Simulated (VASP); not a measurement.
# InAs (F-43m) in VASP: electric field gradients with PBEsol

Aim: the electric field gradients of InAs with PBEsol.

Everything below comes from runs of VASP 6.6.1. Logs are shortened: lines on timing, memory, paths and dates and some standing lists are left out, and cuts for length are marked.

**1. The cell of the first run**

It takes space group F-43m (No. 216, cubic). The conventional cell has a = 6.036 Å, b = 6.036 Å, c = 6.036 Å, α = 90.00°, β = 90.00°, γ = 90.00°. Within 3.4 Å of In (site symmetry -43m) lie 4 As at 2.61 Å. Within 3.4 Å of As (site symmetry -43m) lie 4 In at 2.61 Å.

**2. Electric field gradients, PBEsol**

INCAR

```
PREC     = Accurate       # precision mode
ENCUT    = 400            # plane-wave cutoff, eV
EDIFF    = 1E-8           # SCF threshold, eV
ISMEAR   = -1             # smearing method
SIGMA    = 0.05           # smearing width, eV
LREAL    = False          # projectors in reciprocal space
LASPH    = True           # aspherical terms in the spheres
NELM     = 120            # most SCF steps
ALGO     = Normal         # electronic algorithm
ISIF     = 2              # what is computed and relaxed
LWAVE    = False          # write WAVECAR
LCHARG   = False          # write CHGCAR
GGA      = PS             # functional
LEFG     = True         
NBANDS   = 86             # bands
GGA_COMPAT= False
```

KPOINTS

```
regular mesh
0
Gamma
  8 8 8
```

POSCAR

```
InAs
1.0
    0.0000000000      6.0360000000      6.0360000000
    6.0360000000      0.0000000000      6.0360000000
    6.0360000000      6.0360000000      0.0000000000
In As
8 8
Direct
    0.0000000000      0.0000000000      0.0000000000
    0.0000000000      0.0000000000      0.5000000000
    0.0000000000      0.5000000000      0.0000000000
    0.0000000000      0.5000000000      0.5000000000
    0.5000000000      0.0000000000      0.0000000000
    0.5000000000      0.0000000000      0.5000000000
    0.5000000000      0.5000000000      0.0000000000
    0.5000000000      0.5000000000      0.5000000000
    0.1250000000      0.1250000000      0.1250000000
    0.1250000000      0.1250000000      0.6250000000
    0.1250000000      0.6250000000      0.1250000000
    0.1250000000      0.6250000000      0.6250000000
    0.6250000000      0.1250000000      0.1250000000
    0.6250000000      0.1250000000      0.6250000000
    0.6250000000      0.6250000000      0.1250000000
    0.6250000000      0.6250000000      0.6250000000
```

Potentials or basis: VASP PAW PBE potentials, release 64 (In_d, As).

On the command line:

```
$ cat potpaw_PBE.64/In_d/POTCAR potpaw_PBE.64/As/POTCAR > POTCAR
$ mpirun -np 1 vasp_std > vasp.out
```

OUTCAR:

```text
PREC = Accurate
   ENCUT = 400
   EDIFF = 1E-8
   ISMEAR = -1
   LREAL = False
   LASPH = True
   NELM = 120
   ISIF = 2
   GGA = PS

 ion  position               nearest neighbor table
   1  0.000  0.000  0.000-  10 2.61  11 2.61  13 2.61   9 2.61
   2  0.000  0.000  0.500-   9 2.61  12 2.61  14 2.61  10 2.61
   3  0.000  0.500  0.000-   9 2.61  12 2.61  15 2.61  11 2.61
   4  0.000  0.500  0.500-  10 2.61  11 2.61  16 2.61  12 2.61
   5  0.500  0.000  0.000-   9 2.61  14 2.61  15 2.61  13 2.61
   6  0.500  0.000  0.500-  10 2.61  13 2.61  16 2.61  14 2.61
[... 8 lines left out ...]
  15  0.625  0.625  0.125-   3 2.61   5 2.61   8 2.61   7 2.61
  16  0.625  0.625  0.625-   4 2.61   6 2.61   7 2.61   8 2.61
[... 6 lines left out ...]
 A1 = (   0.0000000000,   6.0360000000,   6.0360000000)
 A2 = (   6.0360000000,   0.0000000000,   6.0360000000)
 A3 = (   6.0360000000,   6.0360000000,   0.0000000000)

Analysis of symmetry for initial positions (statically):
=====================================================================
 Subroutine PRICEL returns following result:

  LATTYP: Found a face centered cubic cell.
 ALAT       =     6.0360000000

  Lattice vectors:

 A1 = (   0.0000000000,   3.0180000000,   3.0180000000)
 A2 = (   3.0180000000,   0.0000000000,   3.0180000000)
 A3 = (   3.0180000000,   3.0180000000,   0.0000000000)

   8 primitive cells build up your supercell.

 Routine SETGRP: Setting up the symmetry group for a
 face centered cubic supercell.

 Subroutine GETGRP returns: Found 24 space group operations
 (whereof 24 operations were pure point group operations)
 out of a pool of 48 trial point group operations.

The static configuration has the point symmetry T_d .

Analysis of symmetry for dynamics (positions and initial velocities):
=====================================================================
 Subroutine PRICEL returns following result:

  LATTYP: Found a face centered cubic cell.
 ALAT       =     6.0360000000

  Lattice vectors:

 A1 = (   0.0000000000,   3.0180000000,   3.0180000000)
 A2 = (   3.0180000000,   0.0000000000,   3.0180000000)
 A3 = (   3.0180000000,   3.0180000000,   0.0000000000)

   8 primitive cells build up your supercell.

 Routine SETGRP: Setting up the symmetry group for a
 face centered cubic supercell.

 Subroutine GETGRP returns: Found 24 space group operations
 (whereof 24 operations were pure point group operations)
 out of a pool of 48 trial point group operations.

The dynamic configuration has the point symmetry T_d .

 Subroutine INISYM returns: Found 24 space group operations
 (whereof 24 operations are pure point group operations),
 and found     8 'primitive' translations

----------------------------------------------------------------------------------------

                                     Primitive cell

  volume of cell :      54.9778

  direct lattice vectors                    reciprocal lattice vectors
     0.000000000  3.018000000  3.018000000    -0.165672631  0.165672631  0.165672631
     3.018000000  0.000000000  3.018000000     0.165672631 -0.165672631  0.165672631
     3.018000000  3.018000000  0.000000000     0.165672631  0.165672631 -0.165672631

  length of vectors
     4.268096531  4.268096531  4.268096531     0.286953414  0.286953414  0.286953414

  position of ions in fractional coordinates (direct lattice)
     0.000000000  0.000000000  0.000000000
     0.250000000  0.250000000  0.250000000

  ion indices of the primitive-cell ions
   primitive index   ion index
                 1           1
                 2           9

----------------------------------------------------------------------------------------

 KPOINTS: regular mesh

Automatic generation of k-mesh.
 Grid dimensions read from file:
 generate k-points for:    8    8    8

 Generating k-lattice:

  Cartesian coordinates                     Fractional coordinates (reciprocal lattice)
    -0.010354539  0.010354539  0.010354539     0.125000000  0.000000000  0.000000000
     0.010354539 -0.010354539  0.010354539     0.000000000  0.125000000  0.000000000
[... 42 lines left out ...]
   total plane-waves  NPLWV = 175616
   dimension x,y,z NGX =    56 NGY =   56 NGZ =   56
   dimension x,y,z NGXF=   112 NGYF=  112 NGZF=  112
   ions per type =               8   8
   NGX,Y,Z   is equivalent  to a cutoff of  10.91, 10.91, 10.91 a.u.
   NGXF,Y,Z  is equivalent  to a cutoff of  21.81, 21.81, 21.81 a.u.
 SYSTEM =  unknown system
   PREC   = accura    normal or accurate (medium, high low for compatibility)
   ISTART =      0    job   : 0-new  1-cont  2-samecut
   ICHARG =      2    charge: 1-file 2-atom 10-const
   ISPIN  =      1    spin polarized calculation?
   LNONCOLLINEAR =      F non collinear calculations
   LSORBIT =      F    spin-orbit coupling
   LASPH  =      T    aspherical Exc in radial PAW
   ENCUT  =  400.0 eV  29.40 Ry    5.42 a.u.  13.92 13.92 13.92*2*pi/ulx,y,z
   NELM   =    120;   NELMIN=  2; NELMDL= -5     # of ELM steps
   EDIFF  = 0.1E-07   stopping-criterion for ELM
   LREAL  =      F    real-space projection
   EDIFFG = 0.1E-06   stopping-criterion for IOM
   NSW    =      0    number of steps for IOM
   IBRION =     -1    ionic relax: 0-MD 1-quasi-New 2-CG
   NFREE  =      0    steps in history (QN), initial steepest desc. (CG)
   ISIF   =      2    stress and relaxation
   ISYM   =      2    0-nonsym 1-usesym 2-fastsym
   POTIM  = 0.5000    time-step for ionic-motion
   TEBEG  =    0.0;   TEEND  =   0.0 temperature during run
   PSTRESS=    0.0 pullay stress
   NELECT =     144.0000    total number of electrons
   NUPDOWN=      -1.0000    fix difference up-down
   EMIN   =  10.00;   EMAX   =-10.00  energy-range for DOS
   EFERMI =   0.00;   METHOD = LEGACY
   ISMEAR =    -1;   SIGMA  =   0.05  broadening in eV -4-tet -1-fermi 0-gaus
   EFERMI_NEDOS =   21; number of points for ismear=-14 and -15
   IALGO  =     38    algorithm
   IMIX   =      4    mixing-type and parameters
     AMIX     =   0.40;   BMIX     =  1.00
     AMIX_MAG =   1.60;   BMIX_MAG =  1.00
  volume/ion in A,a.u.               =      27.49       185.50
  Fermi-wavevector in a.u.,A,eV,Ry     =   1.128331  2.132236 17.321990  1.273130
  Thomas-Fermi vector in A             =   2.265020
   LORBIT       =      0    0 simple, 1 ext, 2 COOP (PROOUT), +10 PAW based schemes
   GGA     = PS    functional components
   LHFCALC =     F    Hartree Fock is set to
   AEXX    =    0.0000 exact exchange contribution
   IVDW    =     0    specifies the selected vdW correction
   LEPSILON=     F    determine dielectric tensor
   LRPA    =     F    only Hartree local field effects (RPA)
 non-spin polarized calculation
  energy-cutoff  :      400.00
  volume of cell :      439.82
 maximum number of plane-waves:      8026
   NGX = 27   NGY = 27   NGZ = 27

 number of electron     144.0000125 magnetization

 Free energy of the ion-electron system (eV)
  ---------------------------------------------------
  ext. energy  EPLUGINS =         0.00000000
  ---------------------------------------------------
  free energy    TOTEN  =       -67.86573449 eV

  energy without entropy =      -67.86477312  energy(sigma->0) =      -67.86525381

 E-fermi :   4.5597     XC(G=0):  -9.3082

 val. band max:        4.4281993302   @ k =   0.0000   0.0000   0.0000
 cond. band min:       5.0297957195   @ k =   0.1250   0.0000   0.0000
 fundamental gap:      0.6015963893
 Fermi energy:         4.5596695855

 k-point     1 :       0.0000    0.0000    0.0000
  band No.  band energies     occupation
      1     -10.1068      2.00000
      2     -10.1068      2.00000
      3     -10.1068      2.00000
      4     -10.0464      2.00000
      5     -10.0464      2.00000
      6     -10.0464      2.00000
[... 2077 lines left out ...]
     83       8.3220      0.00000
     84       8.3220      0.00000

 [... further k-points ...]

 [bands above 84 left out]

------------------------ aborting loop because EDIFF is reached ----------------------------------------

  FORCE on cell =-STRESS in cart. coord.  units (eV):
  Direction    XX          YY          ZZ          XY          YZ          ZX
  --------------------------------------------------------------------------------------
  -------------------------------------------------------------------------------------
  Total        4.3047039      4.3047039      4.3047039     -0.0000000      0.0000000      0.0000000
  in kB       15.6810875     15.6810875     15.6810875     -0.0000000      0.0000000      0.0000000
  external PRESSURE =      15.6810875 kB  Pullay stress =       0.0000000 kB

 VOLUME and BASIS-vectors are now :
 -----------------------------------------------------------------------------
  energy-cutoff  :      400.00
  volume of cell :      439.82
      direct lattice vectors                 reciprocal lattice vectors
     0.000000000  6.036000000  6.036000000    -0.082836315  0.082836315  0.082836315
     6.036000000  0.000000000  6.036000000     0.082836315 -0.082836315  0.082836315
     6.036000000  6.036000000  0.000000000     0.082836315  0.082836315 -0.082836315

 POSITION                                       TOTAL-FORCE (eV/Angst)
 -----------------------------------------------------------------------------------
      0.00000      0.00000      0.00000         0.000000      0.000000      0.000000
      3.01800      3.01800      0.00000         0.000000      0.000000     -0.000000
      3.01800      0.00000      3.01800         0.000000      0.000000     -0.000000
      6.03600      3.01800      3.01800         0.000000      0.000000     -0.000000
      0.00000      3.01800      3.01800         0.000000      0.000000     -0.000000
      3.01800      6.03600      3.01800         0.000000      0.000000      0.000000
[... 8 lines left out ...]
      4.52700      4.52700      7.54500        -0.000000     -0.000000      0.000000
      7.54500      7.54500      7.54500        -0.000000     -0.000000     -0.000000
 -----------------------------------------------------------------------------------
    total drift:                               -0.000000     -0.000000     -0.000000

  FREE ENERGIE OF THE ION-ELECTRON SYSTEM (eV)
  ---------------------------------------------------
  free  energy   TOTEN  =       -67.8657344933 eV

  energy  without entropy=      -67.8647731241  energy(sigma->0) =      -67.86525381

 Electric field gradients (V/A^2)
---------------------------------------------------------------------
 ion       V_xx      V_yy      V_zz      V_xy      V_xz      V_yz
---------------------------------------------------------------------
   1      -0.000     0.000     0.000    -0.000    -0.000    -0.000
   2      -0.000     0.000     0.000    -0.000    -0.000    -0.000
   3      -0.000     0.000     0.000    -0.000    -0.000    -0.000
   4      -0.000     0.000     0.000    -0.000    -0.000    -0.000
   5      -0.000     0.000     0.000    -0.000    -0.000    -0.000
   6      -0.000     0.000     0.000    -0.000    -0.000    -0.000
[... 8 lines left out ...]
  15       0.000    -0.000     0.000     0.000     0.000     0.000
  16       0.000    -0.000     0.000     0.000     0.000     0.000
---------------------------------------------------------------------

 Electric field gradients after diagonalization (V/A^2)
 (convention: |V_zz| > |V_xx| > |V_yy|)
----------------------------------------------------------------------
 ion       V_xx      V_yy      V_zz     asymmetry (V_yy - V_xx)/ V_zz
----------------------------------------------------------------------
   1       0.000     0.000    -0.000       0.000
   2       0.000     0.000    -0.000       0.000
   3       0.000     0.000    -0.000       0.000
   4       0.000     0.000    -0.000       0.000
   5       0.000     0.000    -0.000       0.000
   6       0.000     0.000    -0.000       0.000
[... 8 lines left out ...]
  15      -0.000    -0.000     0.000       0.000
  16      -0.000    -0.000     0.000       0.000
----------------------------------------------------------------------

           NMR quadrupolar parameters

 Cq : quadrupolar parameter    Cq=e*Q*V_zz/h
 eta: asymmetry parameters     (V_yy - V_xx)/ V_zz
 Q  : nuclear electric quadrupole moment in mb (millibarn)
----------------------------------------------------------------------
 ion       Cq(MHz)       eta       Q (mb)
----------------------------------------------------------------------
   1      -0.000       0.000       1.000
   2      -0.000       0.000       1.000
   3      -0.000       0.000       1.000
   4      -0.000       0.000       1.000
   5      -0.000       0.000       1.000
   6      -0.000       0.000       1.000
[... 8 lines left out ...]
  15       0.000       0.000       1.000
  16       0.000       0.000       1.000
----------------------------------------------------------------------
```

Run time: 24 min. Hardware: 1 thread of Oxide Virtual Turin-like, shared host; peak memory 0.72 GiB.

What came out:

| Property | Result |
| --- | --- |
| Free energy | -67.8657 eV |
| Pressure | 1.6 GPa |
| Band gap on the k mesh | zero (filled and empty bands touch) |
| Largest electric field gradient by atom | under 0.05 V/Å² on every atom |

Caveat: semilocal functionals underestimate gaps, and a narrow one can read as zero; the PAW data sets were made with another functional, which shifts forces and pressure a little; spin-orbit coupling is left out, which moves the levels of the heavy elements.

The gap in the log of VASP goes by the Fermi energy; the results here count the filled bands.